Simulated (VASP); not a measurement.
Set up this calculation in VASP 6.6.1, as the native input.

| Quantity | Value |
| --- | --- |
| Task | single point |
| Functional | PBE |
| Dispersion | D3(BJ) |
| Potentials or basis | VASP PAW PBE potentials, release 64 (Hf_pv, Cl) |
| Cutoff | 520 eV |
| k mesh | 1 × 1 × 1 |
| Occupations | gaussian, width 0.005 eV |
| Spin | no spin polarisation |
| Dipole correction | no |
| Further INCAR settings | ALGO = Normal; EDIFF = 1e-06; NBANDS = 27; ISYM = 0 |

The structure of HfCl4 lies in POSCAR:

```
HfCl4
1.0
   14.0000000000      0.0000000000      0.0000000000
    0.0000000000     14.5000000000      0.0000000000
    0.0000000000      0.0000000000     15.0000000000
Hf Cl
1 4
Direct
    0.4996927030      0.4997769482      0.4998196351
    0.5946689185      0.5924716953      0.5884425192
    0.5954630644      0.4074936808      0.4114830866
    0.4044646712      0.5913091782      0.4102916920
    0.4044023675      0.4081334943      0.5892156574
```

One way to write it, as run:

INCAR

```
SYSTEM = HfCl4
ALGO     = Normal         ! electronic algorithm
EDIFF    = 1E-6           ! SCF threshold, eV
ENCUT    = 520            ! plane-wave cutoff, eV
GGA      = PE             ! functional
ISIF     = 2              ! what is computed and relaxed
ISMEAR   = 0              ! smearing method
ISYM     = 0            
IVDW     = 12             ! dispersion correction
LASPH    = .TRUE.         ! aspherical terms in the spheres
LCHARG   = .FALSE.        ! write CHGCAR
LREAL    = .FALSE.        ! projectors in reciprocal space
LWAVE    = .FALSE.        ! write WAVECAR
NBANDS   = 27             ! bands
NELM     = 80             ! most SCF steps
PREC     = Accurate       ! precision mode
SIGMA    = 0.005          ! smearing width, eV
```

KPOINTS

```
k-points
0
G
  1 1 1
  0 0 0
```

Potentials or basis: VASP PAW PBE potentials, release 64 (Hf_pv, Cl).

Command:

```sh
$ cat potpaw_PBE.64/Hf_pv/POTCAR potpaw_PBE.64/Cl/POTCAR > POTCAR
$ mpirun -np 1 vasp_gam > vasp.out
```

Results of the run:

```
Largest force                   : 0.093 eV/Å
Gap between the frontier levels : 5.33 eV
Dispersion energy per atom      : -0.039 eV
```

Caveat: spin-orbit coupling is left out, which moves the levels of the heavy elements.

Wall time 7.6 min on 1 thread of Intel Xeon 8259CL, on a shared host, peak memory 1.8 GiB.
